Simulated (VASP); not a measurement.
**TePt: single point with r2SCAN**

TePt:

```xyz
4
Lattice="4.1673 0.0000 0.0000 -2.0837 3.6090 0.0000 0.0000 0.0000 5.2998" Properties=species:S:1:pos:R:3 pbc="T T T"
Te    0.0000    2.4060    1.3249
Te    2.0837    1.2030    3.9748
Pt    0.0000    0.0000    0.0000
Pt    0.0000    0.0000    2.6499
```

This cell differs from its parent crystal: ratio of the length along z to the lengths across it x 0.96, volume and fractional coordinates fixed.

```json
{"Program": "VASP 6.6.1", "Task": "single point", "Functional": "r2SCAN", "Potentials or basis": "VASP PAW PBE potentials, release 64 (Te, Pt)", "Cutoff": "520 eV", "k mesh": "18 × 18 × 10", "Occupations": "gaussian, width 0.15 eV", "Spin": "no spin polarisation", "Dipole correction": "no", "Further INCAR settings": "ALGO = Normal; EDIFF = 1e-06; NBANDS = 24"}
```

- Pressure: 16.0 GPa
- Band gap on the k mesh: zero (bands 16 and 17 overlap by 1.63 eV)

Stress tensor (GPa, compression positive):
```
13.50  0.00  0.00
 0.00 13.50  0.00
 0.00  0.00 21.07
```

Levels at points of the mesh, in eV from the Fermi level:
```csv
k point,band 14,band 15,band 16,band 17,band 18,band 19
"(0.00, 0.00, 0.00)",-2.05,0.27,0.98,1.61,2.36,2.38
"(0.50, 0.00, 0.00)",-2.30,-2.11,-1.71,1.71,2.86,3.83
"(0.00, 0.00, 0.50)",-2.76,1.06,1.06,1.06,1.06,4.53
"(0.50, 0.00, 0.50)",-3.54,-0.66,-0.66,0.56,0.56,3.05
```

Run time: 21 min on 1 thread of AMD EPYC 7R13 Processor (Zen 3), on a shared host, peak memory 0.46 GiB.

Caveat: the stress differs along the axes, from 13 to 21 GPa; the PAW data sets were made with another functional, which shifts forces and pressure a little; spin-orbit coupling is left out, which moves the levels of the heavy elements.
